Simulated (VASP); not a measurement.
# AgI: single point with PBE

The system is AgI.

```xyz
4
Lattice="4.5592 0.0000 0.0000 -2.2796 3.9484 0.0000 0.0000 0.0000 7.4695" Properties=species:S:1:pos:R:3 pbc="T T T"
I     0.0000    2.6323    3.7348
I     2.2796    1.3161    0.0000
Ag    0.0000    2.6323    0.9710
Ag    2.2796    1.3161    4.7058
```

| Property | Result |
| --- | --- |
| Program | VASP 6.6.1 |
| Task | single point |
| Functional | PBE |
| Potentials or basis | VASP PAW PBE potentials, release 64 (I, Ag) |
| Cutoff | 500 eV |
| k mesh | 7 × 7 × 4 |
| Occupations | fermi-dirac, width 0.05 eV |
| Spin | no spin polarisation |
| Dipole correction | no |
| Further INCAR settings | ALGO = Normal; EDIFF = 1e-06; NBANDS = 26 |

* Pressure: 2.5 GPa
* Largest force: 0.088 eV/Å
* Band gap on the k mesh: 1.38 eV

Forces on the atoms (eV/Å):
```
I    0.000  0.000  0.088
I    0.000  0.000  0.088
Ag   0.000  0.000 -0.088
Ag   0.000  0.000 -0.088
```

Stress tensor (GPa, compression positive):
```
2.27 0.00 0.00
0.00 2.27 0.00
0.00 0.00 2.98
```

Levels at points of the mesh, in eV from the valence-band top:
```csv
k point,band 15,band 16,band 17,band 18,band 19,band 20,band 21,band 22
"(0.00, 0.00, 0.00)",-0.78,-0.04,0.00,0.00,1.38,2.68,5.74,5.74
"(0.00, 0.00, 0.50)",-0.40,-0.40,-0.40,-0.40,2.70,2.70,5.67,5.67
```

It took 80 s on 1 thread of Intel Xeon 8259CL (shared host), peak memory 0.29 GiB.

Caveat: spin-orbit coupling is left out, which moves the levels of the heavy elements. As with any semilocal functional, this PBE gap is likely too small.
